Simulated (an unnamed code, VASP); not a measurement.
**Two plane-wave programs on LiF**

The input INCAR:

```
SYSTEM = LiF
  ALGO = Normal
  EDIFF = 1E-7
  EDIFFG = -0.04
  ENCUT = 600
  GGA = PE
  IBRION = 2
  ISIF = 3
  ISMEAR = 0
  LASPH = .TRUE.
  LCHARG = .FALSE.
  LREAL = .FALSE.
  LWAVE = .FALSE.
  NELM = 100
  NSW = 90
  PREC = Accurate
  SIGMA = 0.1
```

File KPOINTS:

```
k-points
0
G
  6 6 4
  0 0 0
```

POSCAR

```
LiF
1.0
    1.3806627900     -2.3913737500      0.0000000000
    1.3806627900      2.3913737500      0.0000000000
    0.0000000000      0.0000000000      6.5490040700
Li F
3 3
Direct
    0.0000000000      0.5000000000      0.3333336300
    0.5000000000      0.0000000000      0.6666663700
    0.5000000000      0.5000000000      0.0000000000
    0.5000000000      0.0000000000      0.1666663700
    0.0000000000      0.5000000000      0.8333336300
    0.0000000000      0.0000000000      0.5000000000
```

Input for the unnamed code:

```yaml
crystal:
  lattice:
    - [1.38066279, -2.39137375, 0.0]
    - [1.38066279, 2.39137375, 0.0]
    - [0.0, 0.0, 6.54900407]
  atoms:
    - { symbol: Li, position: [0.0, 0.5, 0.33333363] }
    - { symbol: Li, position: [0.5, 0.0, 0.66666637] }
    - { symbol: Li, position: [0.5, 0.5, 0.0] }
    - { symbol: F, position: [0.5, 0.0, 0.16666637] }
    - { symbol: F, position: [0.0, 0.5, 0.83333363] }
    - { symbol: F, position: [0.0, 0.0, 0.5] }
basis:
  ecutwfc: 420
kpoints:
  mp_grid: { grid: [6, 6, 4] }
hamiltonian:
  xc: pbe
scf:
  occupations: { method: gaussian, width: 0.1 }
  lower_state_search: "off"
output:
  forces: true
  stress: true
  eigenvalues: true
relax:
  adjacent_minimum: "off"
  f_tol: 0.04
  max_steps: 70
  cell: { stress_tol: 0.4 }
```

Alike in both runs: task relaxation of cell and atoms; functional PBE; k mesh 6 × 6 × 4; occupations gaussian, width 0.1 eV; no spin polarisation.

|  | VASP | unnamed code |
| --- | --- | --- |
| version | VASP 6.6.1 | unnamed code |
| potentials or method | VASP PAW PBE potentials, release 64 (Li_sv, F) | scalar-relativistic, plane waves, PAW |
| plane-wave cutoff (eV) | 600 | 420 |
| valence electrons in the cell | 30 | 30 |

|  | VASP | unnamed code | unnamed code less VASP |
| --- | --- | --- | --- |
| gap on the k mesh at the Fermi level, each at its own relaxed structure (eV) | 7.81 | 7.78 | -0.031 |
| relaxed volume (Å³/atom) | 9.28 | 9.31 | +0.035 |
| relaxed length of the cell vector where the two differ most in proportion (Å) | 7.305 | 7.356 | +0.0503 |

The k mesh is coarse, so the values compare programs but aren't converged. Noted on VASP's run: the cutoff is under 1.25 times that of the potentials, so the pressure is a little rough; the volume moved by over 15 %.

Run times:

- unnamed code: 30 s of wall time on 1 thread of an Arm Neoverse V1, started by `dft run input.yaml --threads 1 --pin off --max-ram 2560MiB --backend cpu --events-out ev --progress --plain --runs-dir out`.

Each run was timed once on a host shared with other jobs, which can slow it. The unnamed code's time covers its whole relaxation, of 8 steps. The unnamed code was a development build.
